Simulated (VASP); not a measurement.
# P in VASP: single point with PBE

Aim: the single point of P with PBE.

Everything below comes from runs of VASP 6.6.1. Logs are shortened: lines on timing, memory, paths and dates and some standing lists are left out, and cuts for length are marked.

**1. The cell of the first run**

The cell holds a slab with vacuum, 16 atoms: a = 3.310 Å, b = 4.558 Å, c = 34.051 Å, α = 90.00°, β = 90.00°, γ = 90.00°.

**2. Single point, PBE (atoms taken out)**

File INCAR:

```
SYSTEM = P
PREC = Accurate
ENCUT = 520
EDIFF = 1E-7
ISMEAR = 0
SIGMA = 0.05
LREAL = Auto
LASPH = .True.
NELM = 80
ALGO = Normal
ISIF = 2
LWAVE = .False.
LCHARG = .True.
LDIPOL = .True.
IDIPOL = 3
DIPOL = 0.5 0.5 0.500
GGA = PE
LVHAR = .True.
LVACPOTAV = .True.
NBANDS = 54
KPAR = 2
```

File KPOINTS:

```
regular mesh
0
Gamma
  10 8 1
  0 0 0
```

File POSCAR:

```
P
1.0
    3.3104324780      0.0000000000      0.0000000000
    0.0000000000      4.5577727481      0.0000000000
    0.0000000000      0.0000000000     34.0514131420
P
16
Direct
    0.5000000000      0.9137202409      0.2202551762
    0.0000000000      0.5862797591      0.2202551762
    0.5000000000      0.0862797591      0.2826096944
    0.0000000000      0.4137202409      0.2826096944
    0.0000000000      0.9137202409      0.3859668860
    0.5000000000      0.5862797591      0.3859668860
    0.0000000000      0.0862797591      0.4483214042
    0.5000000000      0.4137202409      0.4483214042
    0.5000000000      0.9137202409      0.5516785958
    0.0000000000      0.5862797591      0.5516785958
    0.5000000000      0.0862797591      0.6140331140
    0.0000000000      0.4137202409      0.6140331140
    0.0000000000      0.9137202409      0.7173903056
    0.5000000000      0.5862797591      0.7173903056
    0.0000000000      0.0862797591      0.7797448238
    0.5000000000      0.4137202409      0.7797448238
```

Potentials or basis: VASP PAW PBE potentials, release 64 (P).

Started as:

```bash
> cat potpaw_PBE.64/P/POTCAR > POTCAR
> mpirun -np 2 vasp_std > vasp.out
```

OUTCAR:

```text
SYSTEM = P
   PREC = Accurate
   ENCUT = 520
   EDIFF = 1E-7
   ISMEAR = 0
   LREAL = Auto
   LASPH = .True.
   NELM = 80
   ISIF = 2
   GGA = PE

 ion  position               nearest neighbor table
   1  0.500  0.914  0.220-   2 2.23   2 2.23   3 2.26
   2  0.000  0.586  0.220-   1 2.23   1 2.23   4 2.26
   3  0.500  0.086  0.283-   4 2.23   4 2.23   1 2.26
   4  0.000  0.414  0.283-   3 2.23   3 2.23   2 2.26
   5  0.000  0.914  0.386-   6 2.23   6 2.23   7 2.26
   6  0.500  0.586  0.386-   5 2.23   5 2.23   8 2.26
[... 8 lines left out ...]
  15  0.000  0.086  0.780-  16 2.23  16 2.23  13 2.26
  16  0.500  0.414  0.780-  15 2.23  15 2.23  14 2.26

  LATTYP: Found a simple orthorhombic cell.
 ALAT       =     3.3104324780
 B/A-ratio  =     1.3767907300
 C/A-ratio  =    10.2860920343

  Lattice vectors:

 A1 = (   3.3104324780,   0.0000000000,   0.0000000000)
 A2 = (   0.0000000000,   4.5577727481,   0.0000000000)
 A3 = (   0.0000000000,   0.0000000000,  34.0514131420)

Analysis of symmetry for initial positions (statically):
=====================================================================
 Subroutine PRICEL returns:
 Original cell was already a primitive cell.

 Routine SETGRP: Setting up the symmetry group for a
 simple orthorhombic supercell.

 Subroutine GETGRP returns: Found  8 space group operations
 (whereof  2 operations were pure point group operations)
 out of a pool of  8 trial point group operations.

The static configuration has the point symmetry C_1h.
 The point group associated with its full space group is D_2h.

Analysis of symmetry for dynamics (positions and initial velocities):
=====================================================================
 Subroutine PRICEL returns:
 Original cell was already a primitive cell.

 Routine SETGRP: Setting up the symmetry group for a
 simple orthorhombic supercell.

 Subroutine GETGRP returns: Found  8 space group operations
 (whereof  2 operations were pure point group operations)
 out of a pool of  8 trial point group operations.

The dynamic configuration has the point symmetry C_1h.
 The point group associated with its full space group is D_2h.

 Subroutine INISYM returns: Found  8 space group operations
 (whereof  2 operations are pure point group operations),
 and found     1 'primitive' translations

----------------------------------------------------------------------------------------

                                     Primitive cell

  volume of cell :     513.7745

  direct lattice vectors                    reciprocal lattice vectors
     3.310432478  0.000000000  0.000000000     0.302075335  0.000000000  0.000000000
     0.000000000  4.557772748  0.000000000     0.000000000  0.219405410  0.000000000
     0.000000000  0.000000000 34.051413142     0.000000000  0.000000000  0.029367357

  length of vectors
     3.310432478  4.557772748 34.051413142     0.302075335  0.219405410  0.029367357

  position of ions in fractional coordinates (direct lattice)
     0.500000000  0.913720241  0.220255176
     0.000000000  0.586279759  0.220255176
     0.500000000  0.086279759  0.282609694
     0.000000000  0.413720241  0.282609694
     0.000000000  0.913720241  0.385966886
     0.500000000  0.586279759  0.385966886
[... 8 lines left out ...]
     0.000000000  0.086279759  0.779744824
     0.500000000  0.413720241  0.779744824

  ion indices of the primitive-cell ions
   primitive index   ion index
                 1           1
                 2           2
                 3           3
                 4           4
                 5           5
                 6           6
[... 8 lines left out ...]
                15          15
                16          16

----------------------------------------------------------------------------------------

 KPOINTS: regular mesh

Automatic generation of k-mesh.
 Grid dimensions read from file:
 generate k-points for:   10    8    1

 Generating k-lattice:

  Cartesian coordinates                     Fractional coordinates (reciprocal lattice)
     0.030207534  0.000000000  0.000000000     0.100000000  0.000000000  0.000000000
     0.000000000  0.027425676  0.000000000     0.000000000  0.125000000  0.000000000
     0.000000000  0.000000000  0.029367357     0.000000000  0.000000000  1.000000000

  Length of vectors
     0.030207534  0.027425676  0.029367357

  Shift w.r.t. Gamma in fractional coordinates (k-lattice)
     0.000000000  0.000000000  0.000000000

 Subroutine IBZKPT returns following result:
 ===========================================

 Found     30 irreducible k-points:

 Following reciprocal coordinates:
            Coordinates               Weight
  0.000000  0.000000  0.000000      1.000000
  0.100000  0.000000  0.000000      2.000000
  0.200000  0.000000  0.000000      2.000000
  0.300000  0.000000  0.000000      2.000000
  0.400000  0.000000  0.000000      2.000000
  0.500000  0.000000  0.000000      1.000000
[... 16 lines left out ...]
  0.400000  0.375000  0.000000      4.000000
  0.500000  0.375000  0.000000      2.000000
 [... further k-points ...]
   k-points           NKPTS =     30   k-points in BZ     NKDIM =     30   number of bands    NBANDS=     54
   number of dos      NEDOS =    301   number of ions     NIONS =     16
   total plane-waves  NPLWV = 258048
   dimension x,y,z NGX =    28 NGY =   36 NGZ =  256
   dimension x,y,z NGXF=    56 NGYF=   72 NGZF=  512
   ions per type =              16
   NGX,Y,Z   is equivalent  to a cutoff of  14.06, 13.13, 12.50 a.u.
   NGXF,Y,Z  is equivalent  to a cutoff of  28.12, 26.26, 25.00 a.u.
 SYSTEM =  P
   PREC   = accura    normal or accurate (medium, high low for compatibility)
   ISTART =      0    job   : 0-new  1-cont  2-samecut
   ICHARG =      2    charge: 1-file 2-atom 10-const
   ISPIN  =      1    spin polarized calculation?
   LNONCOLLINEAR =      F non collinear calculations
   LSORBIT =      F    spin-orbit coupling
   LASPH  =      T    aspherical Exc in radial PAW
   ENCUT  =  520.0 eV  38.22 Ry    6.18 a.u.   6.16  8.47 63.31*2*pi/ulx,y,z
   NELM   =     80;   NELMIN=  2; NELMDL= -5     # of ELM steps
   EDIFF  = 0.1E-06   stopping-criterion for ELM
   LREAL  =      T    real-space projection
   EDIFFG = 0.1E-05   stopping-criterion for IOM
   NSW    =      0    number of steps for IOM
   IBRION =     -1    ionic relax: 0-MD 1-quasi-New 2-CG
   NFREE  =      0    steps in history (QN), initial steepest desc. (CG)
   ISIF   =      2    stress and relaxation
   ISYM   =      2    0-nonsym 1-usesym 2-fastsym
   POTIM  = 0.5000    time-step for ionic-motion
   TEBEG  =    0.0;   TEEND  =   0.0 temperature during run
   PSTRESS=    0.0 pullay stress
   NELECT =      80.0000    total number of electrons
   NUPDOWN=      -1.0000    fix difference up-down
   EMIN   =  10.00;   EMAX   =-10.00  energy-range for DOS
   EFERMI =   0.00;   METHOD = LEGACY
   ISMEAR =     0;   SIGMA  =   0.05  broadening in eV -4-tet -1-fermi 0-gaus
   EFERMI_NEDOS =   21; number of points for ismear=-14 and -15
   IALGO  =     38    algorithm
   IMIX   =      4    mixing-type and parameters
     AMIX     =   0.40;   BMIX     =  1.00
     AMIX_MAG =   1.60;   BMIX_MAG =  1.00
  volume/ion in A,a.u.               =      32.11       216.70
  Fermi-wavevector in a.u.,A,eV,Ry     =   0.880739  1.664356 10.554059  0.775701
  Thomas-Fermi vector in A             =   2.001140
   LORBIT       =      0    0 simple, 1 ext, 2 COOP (PROOUT), +10 PAW based schemes
   GGA     = PE    functional components
   LHFCALC =     F    Hartree Fock is set to
   AEXX    =    0.0000 exact exchange contribution
   IVDW    =     0    specifies the selected vdW correction
   LEPSILON=     F    determine dielectric tensor
   LRPA    =     F    only Hartree local field effects (RPA)
 non-spin polarized calculation
 Gauss-broadening in eV      SIGMA  =   0.05
  energy-cutoff  :      520.00
  volume of cell :      513.77
 maximum number of plane-waves:     13908
 NGX is ok and might be reduce to    28

 dipolmoment           0.000000      0.000000      0.000000 electrons x Angstroem

 number of electron      79.9999995 magnetization

 dipolmoment           0.000000      0.000000     -0.000000 electrons x Angstroem

 Free energy of the ion-electron system (eV)
  ---------------------------------------------------
  ext. energy  EPLUGINS =         0.00000000
  ---------------------------------------------------
  free energy    TOTEN  =       -86.00376294 eV

  energy without entropy =      -86.00376291  energy(sigma->0) =      -86.00376293

 E-fermi :   2.0629     XC(G=0):  -6.3875

 val. band max:        1.9019851493   @ k =   0.0000   0.0000   0.0000
 cond. band min:       2.2238158059   @ k =   0.0000   0.0000   0.0000
 fundamental gap:      0.3218306566
 Fermi energy:         2.0628992910

 k-point     1 :       0.0000    0.0000    0.0000
  band No.  band energies     occupation
      1     -13.4524      2.00000
      2     -13.4178      2.00000
      3     -13.3819      2.00000
      4     -13.3658      2.00000
      5     -11.0294      2.00000
      6     -10.9560      2.00000
[... 44 lines left out ...]
     51       4.2416      0.00000
     52       4.2662      0.00000

 k-point     2 :       0.1000    0.0000    0.0000
  band No.  band energies     occupation
      1     -13.3341      2.00000
      2     -13.2996      2.00000
      3     -13.2639      2.00000
      4     -13.2478      2.00000
      5     -10.9058      2.00000
      6     -10.8326      2.00000
[... 44 lines left out ...]
     51       4.2927      0.00000
     52       4.3110      0.00000
[... 1153 lines left out ...]
     51       4.6302      0.00000
     52       4.6979      0.00000

 k-point    24 :       0.5000    0.3750    0.0000
  band No.  band energies     occupation
      1     -10.3274      2.00000
      2     -10.3274      2.00000
      3     -10.3108      2.00000
      4     -10.3108      2.00000
      5     -10.2895      2.00000
      6     -10.2895      2.00000
[... 44 lines left out ...]
     51       4.8204      0.00000
     52       4.8204      0.00000

 [... further k-points ...]

 [bands above 52 left out]

------------------------ aborting loop because EDIFF is reached ----------------------------------------

  FORCE on cell =-STRESS in cart. coord.  units (eV):
  Direction    XX          YY          ZZ          XY          YZ          ZX
  --------------------------------------------------------------------------------------
  -------------------------------------------------------------------------------------
  Total       -0.6541249     -0.5033853     -0.8719560      0.0000000     -0.0000000      0.0000000
  in kB       -2.0398524     -1.5697792     -2.7191464      0.0000000     -0.0000000      0.0000000
  external PRESSURE =      -2.1095927 kB  Pullay stress =       0.0000000 kB

 VOLUME and BASIS-vectors are now :
 -----------------------------------------------------------------------------
  energy-cutoff  :      520.00
  volume of cell :      513.77
      direct lattice vectors                 reciprocal lattice vectors
     3.310432478  0.000000000  0.000000000     0.302075335  0.000000000  0.000000000
     0.000000000  4.557772748  0.000000000     0.000000000  0.219405410  0.000000000
     0.000000000  0.000000000 34.051413142     0.000000000  0.000000000  0.029367357

 POSITION                                       TOTAL-FORCE (eV/Angst)
 -----------------------------------------------------------------------------------
      1.65522      4.16453      7.50000         0.000000     -0.067403      0.060217
      0.00000      2.67213      7.50000         0.000000      0.067403      0.060217
      1.65522      0.39324      9.62326         0.000000      0.033906     -0.059386
      0.00000      1.88564      9.62326        -0.000000     -0.033906     -0.059386
      0.00000      4.16453     13.14272         0.000000     -0.039620      0.038503
      1.65522      2.67213     13.14272        -0.000000      0.039620      0.038503
[... 8 lines left out ...]
      0.00000      0.39324     26.55141        -0.000000      0.067403     -0.060217
      1.65522      1.88564     26.55141         0.000000     -0.067403     -0.060217
 -----------------------------------------------------------------------------------
    total drift:                               -0.000000      0.000000     -0.000000

  FREE ENERGIE OF THE ION-ELECTRON SYSTEM (eV)
  ---------------------------------------------------
  free  energy   TOTEN  =       -86.0037629369 eV

  energy  without entropy=      -86.0037629145  energy(sigma->0) =      -86.00376293

 vacuum level on the upper side and lower side of the slab         6.553         6.553
```

Run time: 11 min. Hardware: 2 MPI ranks of Intel Xeon 6975P-C (Granite Rapids), shared host; peak memory 0.81 GiB.

What came out:

* Free energy: -86.0038 eV
* Largest force: 0.090 eV/Å
* Band gap on the k mesh: 0.32 eV

Forces on the atoms (eV/Å):
```
P    0.000 -0.067  0.060
P    0.000  0.067  0.060
P    0.000  0.034 -0.059
P    0.000 -0.034 -0.059
P    0.000 -0.040  0.039
P    0.000  0.040  0.039
P    0.000  0.037 -0.040
P    0.000 -0.037 -0.040
P    0.000 -0.037  0.040
P    0.000  0.037  0.040
P    0.000  0.040 -0.039
P    0.000 -0.040 -0.039
P    0.000 -0.034  0.059
P    0.000  0.034  0.059
P    0.000  0.067 -0.060
P    0.000 -0.067 -0.060
```

Caveat: the cell differs from its parent crystal (atoms taken out).
